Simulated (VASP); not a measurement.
A run of VASP 6.6.1:

Contents of INCAR:

```
SYSTEM = ZnS
ALGO = Normal ; EDIFF = 1E-6
ENCUT = 500 ; GGA = PE
GGA_COMPAT = .False. ; ISIF = 2
ISMEAR = 0 ; LASPH = .True.
LCHARG = .False. ; LREAL = .False.
LWAVE = .False. ; NBANDS = 16
NELM = 120 ; PREC = Accurate
SIGMA = 0.02
```

Contents of KPOINTS:

```
k-points
0
Gamma
  10 10 10
  0 0 0
```

POSCAR

```
ZnS
1.0
    0.0000000000      2.7749694190      2.7749694190
    2.7749694190      0.0000000000      2.7749694190
    2.7749694190      2.7749694190      0.0000000000
Zn S
1 1
Direct
    0.2500000000      0.2500000000      0.2500000000
    0.0000000000      0.0000000000      0.0000000000
```

Potentials or basis: VASP PAW PBE potentials, release 64 (Zn, S).

The run is started by

```console
$ cat potpaw_PBE.64/Zn/POTCAR potpaw_PBE.64/S/POTCAR > POTCAR
$ mpirun -np 1 vasp_std > vasp.out
```

Hardware: 1 thread of Intel(R) Xeon(R) Processor (Emerald Rapids), on a shared host.

Problem. How long does it take, and how much memory?

Solution. Wall time 51 s on 1 thread of Intel(R) Xeon(R) Processor (Emerald Rapids), on a shared host, peak memory 0.18 GiB. Counts: scf iterations 13, k points 47.
